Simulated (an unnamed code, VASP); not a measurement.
# Two plane-wave programs on Tl

```
Tl
1.0
    -4.20649    4.12492    1.71130
     4.12492   -4.20649    1.71130
     2.33241    2.33241   -1.86069
Tl
2
Direct
  0.99748 0.00252 0.00000
  0.75252 0.24748 0.50000
```

Alike in both runs: task single point; functional RPBE; k mesh 12 × 12 × 11; occupations fermi-dirac, width 0.1 eV; no spin polarisation.

|  | VASP | unnamed code |
| --- | --- | --- |
| version | VASP 6.6.1 | unnamed code |
| potentials or method | VASP PAW PBE potentials, release 64 (Tl_d) | plane waves (420 eV) with PAW, scalar-relativistic |
| plane-wave cutoff (eV) | 520 | 420 |
| valence electrons in the cell | 26 | 26 |

```csv
,VASP,unnamed code,unnamed code less VASP
pressure (GPa),0.8,0.9,+0.05
"traceless stress, the component that is largest in VASP (GPa)",0.10,0.10,0.000
```

VASP's potentials were made for PBE, not for RPBE.

Neither program's run includes spin-orbit coupling.

Time and hardware:

- unnamed code: 18 s of wall time on 2 threads of an Arm Neoverse N1.

Each run was timed once on a host shared with other jobs, which can slow it. A time includes anything else that the run computed. The unnamed code was a development build.
